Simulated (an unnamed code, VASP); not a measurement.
Two plane-wave programs on FeNi3

```
CELL_PARAMETERS angstrom
3.45358 0.00000 0.00000
0.00000 3.45358 0.00000
0.00000 0.00000 3.45358
ATOMIC_POSITIONS crystal
Fe 0.00000 0.00000 0.00000
Ni 0.00000 0.50000 0.50000
Ni 0.50000 0.00000 0.50000
Ni 0.50000 0.50000 0.00000
```

Alike in both runs: task single point; functional PBEsol; k mesh 12 × 12 × 12; occupations gaussian, width 0.1 eV; collinear spin.

|  | VASP | unnamed code |
| --- | --- | --- |
| version | VASP 6.6.1 | unnamed code |
| potentials or method | VASP PAW PBE potentials, release 64 (Fe, Ni) | scalar-relativistic, plane waves, PAW |
| plane-wave cutoff (eV) | 520 | 420 |
| valence electrons in the cell | 38 | 70 |

VASP gave:

| Quantity | Value |
| --- | --- |
| gap on the k mesh at the Fermi level (eV) | none |
| pressure (GPa) | 7.3 |
| net moment per atom (μB) | 1.18 |
| size of the moment on the site where the two differ most (μB) | 0.63 |

**Question.** What did the unnamed code give for the same quantities?

**Answer.** gap on the k mesh at the Fermi level (eV): none; pressure (GPa): 7.4; net moment per atom (μB): 1.19; size of the moment on the site where the two differ most (μB): 0.68.

VASP's potentials were made for PBE, not for PBEsol. Site moments also hang on the region over which each program counts them. A gap of «none» marks a metal or a gap that the smearing closes. VASP's potentials hold 38 valence electrons a cell and the unnamed code's 70, so a difference there can come from the potentials and not from the codes.

Cost of the runs:

- unnamed code: 28 s of wall time on 1 thread of an Arm Neoverse V2, started by `dft run input.yaml --threads 1 --pin off --max-ram 2560MiB --backend cpu --events-out ev --progress --plain --runs-dir out`.

Each time is that of a single run on a shared host, so it is rough. A run may also have computed things that aren't shown. The unnamed code was a development build.
